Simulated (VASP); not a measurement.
# Ru2C (P6/mmm) in VASP: relaxation of cell and atoms with PBE

Aim: the relaxation of cell and atoms of Ru2C with PBE.

Everything below comes from runs of VASP 6.6.1. Logs are shortened: lines on timing, memory, paths and dates and some standing lists are left out, and cuts for length are marked.

## Step 1: The cell of the first run

Symmetry: P6/mmm, No. 191, hexagonal system. The conventional cell has a = 2.720 Å, b = 2.720 Å, c = 6.378 Å, α = 90.00°, β = 90.00°, γ = 120.00°. Within 2.2 Å of Ru (site symmetry 6mm) lie 1 C at 1.65 Å. Within 2.2 Å of C (site symmetry 6/mmm) lie 2 Ru at 1.65 Å.

The cell was generated, and may not be a known phase.

## Step 2: Relaxation of cell and atoms, PBE

INCAR

```
ALGO = Normal ; EDIFF = 1E-7
EDIFFG = -0.08 ; ENCUT = 600
GGA = PE ; GGA_COMPAT = False
IBRION = 2 ; ISIF = 3
ISMEAR = 0 ; LASPH = True
LCHARG = False ; LREAL = False
LWAVE = False ; NELM = 120
NELMIN = 4 ; NSW = 36
PREC = Accurate ; SIGMA = 0.2
```

KPOINTS

```
k-points
0
Gamma
  8 8 3
```

POSCAR

```
Ru2C
1.0
    2.7202824300      0.0000000000      0.0000000000
   -1.3601412100      2.3558336900      0.0000000000
    0.0000000000      0.0000000000      6.3775659600
Ru C
2 1
Direct
    0.0000000000      0.0000000000      0.7593310000
    0.0000000000      0.0000000000      0.2406690000
    0.0000000000      0.0000000000      0.5000000000
```

Potentials or basis: VASP PAW PBE potentials, release 64 (Ru_pv, C).

Started as:

```bash
> cat potpaw_PBE.64/Ru_pv/POTCAR potpaw_PBE.64/C/POTCAR > POTCAR
> mpirun -np 1 vasp_std > vasp.out
```

OUTCAR:

```text
EDIFF = 1E-7
   EDIFFG = -0.08
   ENCUT = 600
   GGA = PE
   IBRION = 2
   ISIF = 3
   ISMEAR = 0
   LASPH = True
   LREAL = False
   NELM = 120
   NELMIN = 4
   NSW = 36
   PREC = Accurate

 ion  position               nearest neighbor table
   1  0.000  0.000  0.759-   3 1.65   2 3.07   2 3.31
   2  0.000  0.000  0.241-   3 1.65   1 3.07   1 3.31
   3  0.000  0.000  0.500-   1 1.65   2 1.65

  LATTYP: Found a hexagonal cell.
 ALAT       =     2.7202824300
 C/A-ratio  =     2.3444499327

  Lattice vectors:

 A1 = (   2.7202824300,   0.0000000000,   0.0000000000)
 A2 = (  -1.3601412100,   2.3558336900,   0.0000000000)
 A3 = (   0.0000000000,   0.0000000000,   6.3775659600)

Analysis of symmetry for initial positions (statically):
=====================================================================
 Subroutine PRICEL returns:
 Original cell was already a primitive cell.

 Routine SETGRP: Setting up the symmetry group for a
 hexagonal supercell.

 Subroutine GETGRP returns: Found 24 space group operations
 (whereof 24 operations were pure point group operations)
 out of a pool of 24 trial point group operations.

The static configuration has the point symmetry D_6h.

Analysis of symmetry for dynamics (positions and initial velocities):
=====================================================================
 Subroutine PRICEL returns:
 Original cell was already a primitive cell.

 Routine SETGRP: Setting up the symmetry group for a
 hexagonal supercell.

 Subroutine GETGRP returns: Found 24 space group operations
 (whereof 24 operations were pure point group operations)
 out of a pool of 24 trial point group operations.

The dynamic configuration has the point symmetry D_6h.

 Subroutine INISYM returns: Found 24 space group operations
 (whereof 24 operations are pure point group operations),
 and found     1 'primitive' translations

----------------------------------------------------------------------------------------

                                     Primitive cell

  volume of cell :      40.8708

  direct lattice vectors                    reciprocal lattice vectors
     2.720282430  0.000000000  0.000000000     0.367608888  0.212239090  0.000000000
    -1.360141210  2.355833690  0.000000000     0.000000000  0.424478181  0.000000000
     0.000000000  0.000000000  6.377565960     0.000000000  0.000000000  0.156799633

[... 69 lines left out ...]
   NGXF,Y,Z  is equivalent  to a cutoff of  29.33, 29.33, 28.15 a.u.
 SYSTEM =  unknown system
   PREC   = accura    normal or accurate (medium, high low for compatibility)
   ISTART =      0    job   : 0-new  1-cont  2-samecut
   ICHARG =      2    charge: 1-file 2-atom 10-const
   ISPIN  =      1    spin polarized calculation?
   LNONCOLLINEAR =      F non collinear calculations
   LSORBIT =      F    spin-orbit coupling
   LASPH  =      T    aspherical Exc in radial PAW
   ENCUT  =  600.0 eV  44.10 Ry    6.64 a.u.   5.43  5.43 12.74*2*pi/ulx,y,z
   NELM   =    120;   NELMIN=  4; NELMDL= -5     # of ELM steps
   EDIFF  = 0.1E-06   stopping-criterion for ELM
   LREAL  =      F    real-space projection
   EDIFFG = -.8E-01   stopping-criterion for IOM
   NSW    =     36    number of steps for IOM
   IBRION =      2    ionic relax: 0-MD 1-quasi-New 2-CG
   NFREE  =      1    steps in history (QN), initial steepest desc. (CG)
   ISIF   =      3    stress and relaxation
   ISYM   =      2    0-nonsym 1-usesym 2-fastsym
   POTIM  = 0.5000    time-step for ionic-motion
   TEBEG  =    0.0;   TEEND  =   0.0 temperature during run
   PSTRESS=    0.0 pullay stress
   NELECT =      32.0000    total number of electrons
   NUPDOWN=      -1.0000    fix difference up-down
   EMIN   =  10.00;   EMAX   =-10.00  energy-range for DOS
   EFERMI =   0.00;   METHOD = LEGACY
   ISMEAR =     0;   SIGMA  =   0.20  broadening in eV -4-tet -1-fermi 0-gaus
   EFERMI_NEDOS =   21; number of points for ismear=-14 and -15
   IALGO  =     38    algorithm
   IMIX   =      4    mixing-type and parameters
     AMIX     =   0.40;   BMIX     =  1.00
     AMIX_MAG =   1.60;   BMIX_MAG =  1.00
  volume/ion in A,a.u.               =      13.62        91.94
  Fermi-wavevector in a.u.,A,eV,Ry     =   1.508876  2.851363 30.976488  2.276708
  Thomas-Fermi vector in A             =   2.619273
   LORBIT       =      0    0 simple, 1 ext, 2 COOP (PROOUT), +10 PAW based schemes
   GGA     = PE    functional components
   LHFCALC =     F    Hartree Fock is set to
   AEXX    =    0.0000 exact exchange contribution
   IVDW    =     0    specifies the selected vdW correction
   LEPSILON=     F    determine dielectric tensor
   LRPA    =     F    only Hartree local field effects (RPA)
 conjugate gradient relaxation of ions
 non-spin polarized calculation
 Gauss-broadening in eV      SIGMA  =   0.20
  energy-cutoff  :      600.00
  volume of cell :       40.87
 maximum number of plane-waves:      1400
 NGX is ok and might be reduce to    24

--------------------------------------- Ionic step        1  -------------------------------------------

 number of electron      32.0000002 magnetization

 Free energy of the ion-electron system (eV)
  ---------------------------------------------------
  ext. energy  EPLUGINS =         0.00000000
  ---------------------------------------------------
  free energy    TOTEN  =       -23.76933702 eV

  energy without entropy =      -23.70025130  energy(sigma->0) =      -23.73479416

------------------------ aborting loop because EDIFF is reached ----------------------------------------

  FORCE on cell =-STRESS in cart. coord.  units (eV):
  Direction    XX          YY          ZZ          XY          YZ          ZX
  --------------------------------------------------------------------------------------
  -------------------------------------------------------------------------------------
  Total        0.3191370      0.3191370     17.3424749      0.0000000      0.0000000      0.0000000
  in kB       12.5104838     12.5104838    679.8421290      0.0000000      0.0000000      0.0000000
  external PRESSURE =     234.9543655 kB  Pullay stress =       0.0000000 kB
[... 246 lines left out ...]
--------------------------------------- Ionic step        8  -------------------------------------------

 number of electron      31.9999999 magnetization

 Free energy of the ion-electron system (eV)
  ---------------------------------------------------
  ext. energy  EPLUGINS =         0.00000000
  ---------------------------------------------------
  free energy    TOTEN  =       -24.31619457 eV

  energy without entropy =      -24.24785646  energy(sigma->0) =      -24.28202552

 E-fermi :   8.4405     XC(G=0): -12.3844

 val. band max:        8.4305353101   @ k =   0.2500   0.0000   0.3333
 cond. band min:       8.4749905384   @ k =   0.2500   0.0000   0.0000
 fundamental gap:      0.0444552283
 Fermi energy:         8.4405431913

 k-point     1 :       0.0000    0.0000    0.0000
  band No.  band energies     occupation
      1     -34.5031      2.00000
      2     -34.4143      2.00000
      3     -33.6869      2.00000
      4     -33.6869      2.00000
      5     -33.6799      2.00000
      6     -33.6799      2.00000
[... 479 lines left out ...]
  FREE ENERGIE OF THE ION-ELECTRON SYSTEM (eV)
  ---------------------------------------------------
  free  energy   TOTEN  =       -24.3161945749 eV

  energy  without entropy=      -24.2478564620  energy(sigma->0) =      -24.28202552

 reached required accuracy - stopping structural energy minimisation
```

CONTCAR:

```text
Ru2C
   1.00000000000000
     2.7092766863349809   -0.0000000000234050    0.0000000000000000
    -1.3546383382079887    2.3463024364084144   -0.0000000000000000
    -0.0000000000000000    0.0000000000000000    6.5855479307933980
  Ru              C
     2     1
Direct
     0.0000000000000000    0.0000000000000000    0.7691322796574709
     0.0000000000000000    0.0000000000000000    0.2308677203425290
     0.0000000000000000    0.0000000000000000    0.5000000000000000

  0.00000000E+00  0.00000000E+00  0.00000000E+00
  0.00000000E+00  0.00000000E+00  0.00000000E+00
  0.00000000E+00  0.00000000E+00  0.00000000E+00
```

Wall time 3.2 min (1 thread of Intel Xeon (Emerald Rapids), shared host); peak memory 0.19 GiB.

What came out:

```yaml
Free_energy: -24.3162 eV
Relaxed_volume: 13.95 Å³/atom
Relaxed_cell: a = 2.709 Å, b = 2.709 Å, c = 6.586 Å, α = 90.00°, β = 90.00°, γ = 120.00°
Space_group_after_relaxing_to_0.1_Å: P6/mmm (No. 191)
Pressure_after_relaxing: 0.6 GPa
Largest_force_after_relaxing: 0.043 eV/Å
Band_gap_on_the_k_mesh: zero (bands 16 and 17 overlap by 3.27 eV)
```

Forces on the atoms (eV/Å):
```
Ru   0.000  0.000 -0.043
Ru   0.000  0.000  0.043
C    0.000  0.000  0.000
```

Final structure:
```yaml
crystal:
  lattice:
    - [2.70928, 0.00000, 0.00000]
    - [-1.35464, 2.34630, 0.00000]
    - [0.00000, 0.00000, 6.58555]
  atoms:
    - { symbol: Ru, position: [0.00000, 0.00000, 0.76913] }
    - { symbol: Ru, position: [0.00000, 0.00000, 0.23087] }
    - { symbol: C, position: [0.00000, 0.00000, 0.50000] }
```

Levels at points of the mesh, in eV from the Fermi level:
```tsv
k point	band 13	band 14	band 15	band 16	band 17	band 18	band 19	band 20
(0.00, 0.00, 0.00)	-1.67	-1.56	-1.56	-1.14	-1.14	0.50	0.50	5.07
(0.50, 0.00, 0.00)	-2.15	-1.22	-0.14	0.61	2.14	2.17	3.96	4.51
```

Caveat: the relaxation stopped at a loose force limit of 0.08 eV/Å, so its end isn't a converged minimum.

The gap in the log of VASP goes by the Fermi energy; the results here count the filled bands.